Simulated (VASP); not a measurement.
# Hf in VASP: notebook

The runs below take Hf through single point, with PBE.

Program: VASP 6.6.1. These are calculated values, not measurements. Logs are shortened: lines on timing, memory, paths and dates and some standing lists are left out, and cuts for length are marked.

### 1 The cell of the first run

The structure is tetragonal, space group P4/mmm (No. 123). Conventional cell: a = 2.964 Å, b = 2.964 Å, c = 2.920 Å, α = 90.00°, β = 90.00°, γ = 90.00°. Hf (site symmetry 4/mmm) has 6 Hf at 2.92 to 2.96 Å within 3.8 Å.

This isn't the form of Hf at room conditions, which is hcp.

### 2 Single point, PBE (x and y stretched by +1.5 %, z held)

Input file INCAR:

```
ALGO = Normal
EDIFF = 1E-6
ENCUT = 500
GGA = PE
GGA_COMPAT = False
ISIF = 2
ISMEAR = -1
LASPH = True
LCHARG = True
LELF = True
LREAL = False
LVHAR = True
LWAVE = False
NBANDS = 11
NELM = 120
PREC = Accurate
SIGMA = 0.03
```

Input file KPOINTS:

```
k-points
0
Gamma
  12 12 12
```

Input file POSCAR:

```
Hf
1.0
    2.9642403458      0.0000000000      0.0000000000
    0.0000000000      2.9642403458      0.0000000000
    0.0000000000      0.0000000000      2.9204338382
Hf
1
Direct
    0.0000000000      0.0000000000      0.0000000000
```

Potentials or basis: VASP PAW PBE potentials, release 64 (Hf_pv).

Started as:

```bash
> cat potpaw_PBE.64/Hf_pv/POTCAR > POTCAR
> mpirun -np 1 vasp_std > vasp.out
```

OUTCAR:

```text
EDIFF = 1E-6
   ENCUT = 500
   GGA = PE
   ISIF = 2
   ISMEAR = -1
   LASPH = True
   LREAL = False
   NELM = 120
   PREC = Accurate

 ion  position               nearest neighbor table
   1  0.000  0.000  0.000-

  LATTYP: Found a simple tetragonal cell.
 ALAT       =     2.9642403458
 C/A-ratio  =     0.9852216749

  Lattice vectors:

 A1 = (   2.9642403458,   0.0000000000,   0.0000000000)
 A2 = (   0.0000000000,   2.9642403458,   0.0000000000)
 A3 = (   0.0000000000,   0.0000000000,   2.9204338382)

Analysis of symmetry for initial positions (statically):
=====================================================================
 Subroutine PRICEL returns:
 Original cell was already a primitive cell.

 Routine SETGRP: Setting up the symmetry group for a
 simple tetragonal supercell.

 Subroutine GETGRP returns: Found 16 space group operations
 (whereof 16 operations were pure point group operations)
 out of a pool of 16 trial point group operations.

The static configuration has the point symmetry D_4h.

Analysis of symmetry for dynamics (positions and initial velocities):
=====================================================================
 Subroutine PRICEL returns:
 Original cell was already a primitive cell.

 Routine SETGRP: Setting up the symmetry group for a
 simple tetragonal supercell.

 Subroutine GETGRP returns: Found 16 space group operations
 (whereof 16 operations were pure point group operations)
 out of a pool of 16 trial point group operations.

The dynamic configuration has the point symmetry D_4h.

 Subroutine INISYM returns: Found 16 space group operations
 (whereof 16 operations are pure point group operations),
 and found     1 'primitive' translations

----------------------------------------------------------------------------------------

                                     Primitive cell

  volume of cell :      25.6610

  direct lattice vectors                    reciprocal lattice vectors
     2.964240346  0.000000000  0.000000000     0.337354561  0.000000000  0.000000000
     0.000000000  2.964240346  0.000000000     0.000000000  0.337354561  0.000000000
     0.000000000  0.000000000  2.920433838     0.000000000  0.000000000  0.342414879

  length of vectors
     2.964240346  2.964240346  2.920433838     0.337354561  0.337354561  0.342414879

  position of ions in fractional coordinates (direct lattice)
     0.000000000  0.000000000  0.000000000

  ion indices of the primitive-cell ions
   primitive index   ion index
                 1           1

----------------------------------------------------------------------------------------

 KPOINTS: k-points

Automatic generation of k-mesh.
 Grid dimensions read from file:
 generate k-points for:   12   12   12

 Generating k-lattice:

  Cartesian coordinates                     Fractional coordinates (reciprocal lattice)
     0.028112880  0.000000000  0.000000000     0.083333333  0.000000000  0.000000000
     0.000000000  0.028112880  0.000000000     0.000000000  0.083333333  0.000000000
     0.000000000  0.000000000  0.028534573     0.000000000  0.000000000  0.083333333

  Length of vectors
     0.028112880  0.028112880  0.028534573

  Shift w.r.t. Gamma in fractional coordinates (k-lattice)
     0.000000000  0.000000000  0.000000000

 Subroutine IBZKPT returns following result:
 ===========================================

 Found    196 irreducible k-points:

 Following reciprocal coordinates:
            Coordinates               Weight
  0.000000  0.000000  0.000000      1.000000
  0.083333  0.000000  0.000000      4.000000
  0.166667  0.000000  0.000000      4.000000
  0.250000  0.000000  0.000000      4.000000
  0.333333  0.000000  0.000000      4.000000
  0.416667  0.000000  0.000000      4.000000
[... 16 lines left out ...]
  0.333333  0.333333  0.000000      4.000000
  0.416667  0.333333  0.000000      8.000000
 [... further k-points ...]
   k-points           NKPTS =    196   k-points in BZ     NKDIM =    196   number of bands    NBANDS=     11
   number of dos      NEDOS =    301   number of ions     NIONS =      1
   total plane-waves  NPLWV =  13824
   dimension x,y,z NGX =    24 NGY =   24 NGZ =   24
   dimension x,y,z NGXF=    48 NGYF=   48 NGZF=   48
   ions per type =               1
   NGX,Y,Z   is equivalent  to a cutoff of  13.46, 13.46, 13.66 a.u.
   NGXF,Y,Z  is equivalent  to a cutoff of  26.92, 26.92, 27.32 a.u.
 SYSTEM =  unknown system
   PREC   = accura    normal or accurate (medium, high low for compatibility)
   ISTART =      0    job   : 0-new  1-cont  2-samecut
   ICHARG =      2    charge: 1-file 2-atom 10-const
   ISPIN  =      1    spin polarized calculation?
   LNONCOLLINEAR =      F non collinear calculations
   LSORBIT =      F    spin-orbit coupling
   LASPH  =      T    aspherical Exc in radial PAW
   ENCUT  =  500.0 eV  36.75 Ry    6.06 a.u.   5.40  5.40  5.32*2*pi/ulx,y,z
   NELM   =    120;   NELMIN=  2; NELMDL= -5     # of ELM steps
   EDIFF  = 0.1E-05   stopping-criterion for ELM
   LREAL  =      F    real-space projection
   EDIFFG = 0.1E-04   stopping-criterion for IOM
   NSW    =      0    number of steps for IOM
   IBRION =     -1    ionic relax: 0-MD 1-quasi-New 2-CG
   NFREE  =      0    steps in history (QN), initial steepest desc. (CG)
   ISIF   =      2    stress and relaxation
   ISYM   =      2    0-nonsym 1-usesym 2-fastsym
   POTIM  = 0.5000    time-step for ionic-motion
   TEBEG  =    0.0;   TEEND  =   0.0 temperature during run
   PSTRESS=    0.0 pullay stress
   NELECT =      10.0000    total number of electrons
   NUPDOWN=      -1.0000    fix difference up-down
   EMIN   =  10.00;   EMAX   =-10.00  energy-range for DOS
   EFERMI =   0.00;   METHOD = LEGACY
   ISMEAR =    -1;   SIGMA  =   0.03  broadening in eV -4-tet -1-fermi 0-gaus
   EFERMI_NEDOS =   21; number of points for ismear=-14 and -15
   IALGO  =     38    algorithm
   IMIX   =      4    mixing-type and parameters
     AMIX     =   0.40;   BMIX     =  1.00
     AMIX_MAG =   1.60;   BMIX_MAG =  1.00
  volume/ion in A,a.u.               =      25.66       173.17
  Fermi-wavevector in a.u.,A,eV,Ry     =   1.195777  2.259690 19.454726  1.429882
  Thomas-Fermi vector in A             =   2.331734
   LORBIT       =      0    0 simple, 1 ext, 2 COOP (PROOUT), +10 PAW based schemes
   GGA     = PE    functional components
   LHFCALC =     F    Hartree Fock is set to
   AEXX    =    0.0000 exact exchange contribution
   IVDW    =     0    specifies the selected vdW correction
   LEPSILON=     F    determine dielectric tensor
   LRPA    =     F    only Hartree local field effects (RPA)
 non-spin polarized calculation
  energy-cutoff  :      500.00
  volume of cell :       25.66
 maximum number of plane-waves:       669
 NGX is ok and might be reduce to    24
   NGX = 11   NGY = 11   NGZ = 11

 number of electron      10.0000000 magnetization

 Free energy of the ion-electron system (eV)
  ---------------------------------------------------
  ext. energy  EPLUGINS =         0.00000000
  ---------------------------------------------------
  free energy    TOTEN  =        -8.83806623 eV

  energy without entropy =       -8.83410377  energy(sigma->0) =       -8.83608500

 E-fermi :   3.6132     XC(G=0): -10.5797

 val. band max:        3.5868860697   @ k =   0.0833   0.0833   0.2500
 cond. band min:       3.6261537216   @ k =   0.3333   0.3333   0.5000
 fundamental gap:      0.0392676519
 Fermi energy:         3.6132082638

 k-point     1 :       0.0000    0.0000    0.0000
  band No.  band energies     occupation
      1     -26.5350      2.00000
      2     -26.5350      2.00000
      3     -26.4873      2.00000
      4      -2.7871      2.00000
      5       2.2349      2.00000
      6       2.2636      2.00000
      7       9.6984      0.00000
      8       9.8423      0.00000
      9       9.8423      0.00000
     10      15.9437      0.00000
     11      15.9437      0.00000

 k-point     2 :       0.0833    0.0000    0.0000
  band No.  band energies     occupation
      1     -26.5910      2.00000
      2     -26.5303      2.00000
      3     -26.4827      2.00000
      4      -2.6151      2.00000
      5       2.2894      2.00000
      6       2.4090      2.00000
      7       9.3610      0.00000
      8       9.5201      0.00000
      9       9.8635      0.00000
     10      15.0440      0.00000
     11      16.3716      0.00000

 k-point     3 :       0.1667    0.0000    0.0000
  band No.  band energies     occupation
      1     -26.7414      2.00000
      2     -26.5176      2.00000
      3     -26.4703      2.00000
      4      -2.1341      2.00000
      5       2.4281      2.00000
      6       2.8196      2.00000
      7       8.6004      0.00000
      8       8.7845      0.00000
      9       9.9221      0.00000
     10      13.5121      0.00000
     11      16.5499      0.00000

 k-point     4 :       0.2500    0.0000    0.0000
  band No.  band energies     occupation
      1     -26.9412      2.00000
      2     -26.5002      2.00000
      3     -26.4532      2.00000
      4      -1.4339      2.00000
      5       2.6271      2.00000
      6       3.3316      1.99983
      7       7.7806      0.00000
      8       7.9828      0.00000
      9      10.0037      0.00000
     10      12.2952      0.00000
     11      16.5492      0.00000
[... 239 lines left out ...]
 k-point    22 :       0.5000    0.2500    0.0000
  band No.  band energies     occupation
      1     -27.2712      2.00000
      2     -26.8529      2.00000
      3     -26.3863      2.00000
      4       1.7829      2.00000
      5       2.0159      2.00000
      6       4.6231      0.00000
      7       7.0531      0.00000
      8       7.1015      0.00000
      9       8.5671      0.00000
     10      12.4803      0.00000
     11      16.4935      0.00000

 k-point    23 :       0.3333    0.3333    0.0000
  band No.  band energies     occupation
      1     -27.0709      2.00000
      2     -27.0545      2.00000
      3     -26.3865      2.00000
      4       1.0614      2.00000
      5       2.5740      2.00000
      6       5.7692      0.00000
      7       6.0211      0.00000
      8       7.6497      0.00000
      9       7.9125      0.00000
     10      12.9736      0.00000
     11      14.8301      0.00000

 k-point    24 :       0.4167    0.3333    0.0000
  band No.  band energies     occupation
      1     -27.1968      2.00000
      2     -27.0447      2.00000
      3     -26.3744      2.00000
      4       1.3729      2.00000
      5       2.3724      2.00000
      6       5.8811      0.00000
      7       6.9486      0.00000
      8       7.3551      0.00000
      9       7.9110      0.00000
     10      12.4794      0.00000
     11      15.3242      0.00000

 [... further k-points ...]

------------------------ aborting loop because EDIFF is reached ----------------------------------------

  FORCE on cell =-STRESS in cart. coord.  units (eV):
  Direction    XX          YY          ZZ          XY          YZ          ZX
  --------------------------------------------------------------------------------------
  -------------------------------------------------------------------------------------
  Total       -0.5143291     -0.5143291     -0.1433840      0.0000000      0.0000000      0.0000000
  in kB      -32.1127468    -32.1127468     -8.9523511      0.0000000      0.0000000      0.0000000
  external PRESSURE =     -24.3926149 kB  Pullay stress =       0.0000000 kB

 VOLUME and BASIS-vectors are now :
 -----------------------------------------------------------------------------
  energy-cutoff  :      500.00
  volume of cell :       25.66
      direct lattice vectors                 reciprocal lattice vectors
     2.964240346  0.000000000  0.000000000     0.337354561  0.000000000  0.000000000
     0.000000000  2.964240346  0.000000000     0.000000000  0.337354561  0.000000000
     0.000000000  0.000000000  2.920433838     0.000000000  0.000000000  0.342414879

 POSITION                                       TOTAL-FORCE (eV/Angst)
 -----------------------------------------------------------------------------------
      0.00000      0.00000      0.00000         0.000000      0.000000      0.000000
 -----------------------------------------------------------------------------------
    total drift:                               -0.000000      0.000000      0.000000

  FREE ENERGIE OF THE ION-ELECTRON SYSTEM (eV)
  ---------------------------------------------------
  free  energy   TOTEN  =        -8.8380662297 eV

  energy  without entropy=       -8.8341037686  energy(sigma->0) =       -8.83608500
```

It took 28 s on 1 thread of Intel Xeon 8481C, shared host; peak memory 0.18 GiB.

Results:

```
Free energy            : -8.8381 eV
Pressure               : -2.4 GPa
Band gap on the k mesh : zero (bands 5 and 6 overlap by 2.15 eV)
```

Stress tensor (GPa, compression positive):
```
-3.21  0.00  0.00
 0.00 -3.21  0.00
 0.00  0.00 -0.90
```

Levels at points of the mesh, in eV from the Fermi level:
| k point | band 3 | band 4 | band 5 | band 6 | band 7 | band 8 |
| --- | --- | --- | --- | --- | --- | --- |
| (0.00, 0.00, 0.00) | -30.10 | -6.40 | -1.38 | -1.35 | 6.09 | 6.23 |
| (0.50, 0.00, 0.00) | -30.03 | -3.20 | -0.54 | -0.21 | 2.91 | 3.13 |
| (0.50, 0.50, 0.00) | -29.97 | -2.66 | -0.80 | 3.78 | 3.78 | 4.09 |
| (0.00, 0.00, 0.50) | -30.07 | -3.05 | -0.43 | -0.08 | 2.82 | 2.82 |
| (0.50, 0.00, 0.50) | -30.00 | -2.71 | -0.61 | 3.49 | 3.65 | 4.23 |
| (0.50, 0.50, 0.50) | -30.72 | -1.25 | -1.25 | -1.08 | 6.87 | 8.40 |

Caveat: the cell differs from its parent crystal (x and y stretched by +1.5 %, z held); spin-orbit coupling is left out, which moves the levels of the heavy elements.

### 3 Single point, PBE

This run uses another cell than the first one, of 24.91 Å³/atom.

Input file INCAR:

```
SYSTEM = Hf
  PREC = Accurate
  ENCUT = 500
  EDIFF = 1E-6
  ISMEAR = -1
  SIGMA = 0.03
  LREAL = .FALSE.
  LASPH = .TRUE.
  NELM = 120
  ALGO = Normal
  ISIF = 2
  LWAVE = .FALSE.
  LCHARG = .TRUE.
  GGA = PE
  LELF = .TRUE.
  LVHAR = .TRUE.
  NBANDS = 11
  GGA_COMPAT = .FALSE.
```

Input file KPOINTS:

```
regular mesh
0
G
  12 12 12
  0 0 0
```

Input file POSCAR:

```
Hf
1.0
    2.9204338382      0.0000000000      0.0000000000
    0.0000000000      2.9204338382      0.0000000000
    0.0000000000      0.0000000000      2.9204338382
Hf
1
Direct
    0.0000000000      0.0000000000      0.0000000000
```

Potentials or basis: VASP PAW PBE potentials, release 64 (Hf_pv).

Started as:

```bash
> cat potpaw_PBE.64/Hf_pv/POTCAR > POTCAR
> mpirun -np 1 vasp_std > vasp.out
```

Wall time 12 s (1 thread of Intel Xeon 8481C, shared host); peak memory 0.15 GiB.

It converged, with:

```
Free energy            : -8.8464 eV
Pressure               : -0.3 GPa
Band gap on the k mesh : zero (bands 5 and 6 overlap by 2.30 eV)
```

Levels at points of the mesh, in eV from the Fermi level:
| k point | band 1 | band 2 | band 3 | band 4 | band 5 | band 6 | band 7 | band 8 | band 9 | band 10 |
| --- | --- | --- | --- | --- | --- | --- | --- | --- | --- | --- |
| (0.00, 0.00, 0.00) | -30.04 | -30.04 | -30.04 | -6.50 | -1.43 | -1.43 | 6.38 | 6.38 | 6.38 | 12.75 |
| (0.50, 0.00, 0.00) | -30.94 | -29.96 | -29.96 | -3.17 | -0.54 | -0.13 | 3.01 | 3.01 | 6.74 | 9.43 |
| (0.50, 0.50, 0.00) | -30.82 | -30.82 | -29.88 | -2.83 | -0.67 | 3.73 | 3.73 | 4.35 | 4.35 | 8.57 |
| (0.50, 0.50, 0.50) | -30.71 | -30.71 | -30.71 | -1.28 | -1.28 | -1.28 | 6.87 | 8.81 | 8.81 | 9.79 |

Caveat: spin-orbit coupling is left out, which moves the levels of the heavy elements.

The gap in the log of VASP goes by the Fermi energy; the results here count the filled bands.